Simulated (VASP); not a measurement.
Wanted: the native input for a VASP 6.6.1 run.

```
Task                   : single point
Functional             : PBEsol
Potentials or basis    : VASP PAW PBE potentials, release 64 (Te, Sn_d)
Cutoff                 : 500 eV
k mesh                 : 11 × 11 × 11
Occupations            : fermi-dirac, width 0.05 eV
Spin                   : no spin polarisation
Dipole correction      : no
Further INCAR settings : ALGO = Normal; EDIFF = 1e-06; NBANDS = 17
```

The structure of SnTe lies in POSCAR:

```
SnTe
1.0
    0.0000000000      3.1508500000      3.1508500000
    3.1508500000      0.0000000000      3.1508500000
    3.1508500000      3.1508500000      0.0000000000
Te Sn
1 1
Direct
    0.5158687338      0.5158687338      0.4841312662
    0.0000000000      0.0000000000      0.0000000000
```

These files were run (other wordings do the same):

INCAR

```
SYSTEM = SnTe
  PREC = Accurate
  ENCUT = 500
  EDIFF = 1E-6
  ISMEAR = -1
  SIGMA = 0.05
  LREAL = .FALSE.
  LASPH = .TRUE.
  NELM = 120
  ALGO = Normal
  ISIF = 2
  LWAVE = .FALSE.
  LCHARG = .TRUE.
  GGA = PS
  LELF = .TRUE.
  LVHAR = .TRUE.
  NBANDS = 17
  GGA_COMPAT = .FALSE.
```

KPOINTS

```
Automatic mesh
0
G
  11 11 11
  0 0 0
```

Potentials or basis: VASP PAW PBE potentials, release 64 (Te, Sn_d).

Command:

```sh
$ cat potpaw_PBE.64/Te/POTCAR potpaw_PBE.64/Sn_d/POTCAR > POTCAR
$ mpirun -np 1 vasp_std > vasp.out
```

Results of the run:

```json
{
 "Pressure": "-0.2 GPa",
 "Largest force": "0.039 eV/Å",
 "Band gap on the k mesh": "0.50 eV"
}
```

Caveat: semilocal functionals underestimate gaps, and a narrow one can read as zero; the PAW data sets were made with another functional, which shifts forces and pressure a little; spin-orbit coupling is left out, which moves the levels of the heavy elements.

Wall time 42 s on 1 thread of Intel Xeon 8481C, on a shared host, peak memory 0.27 GiB.
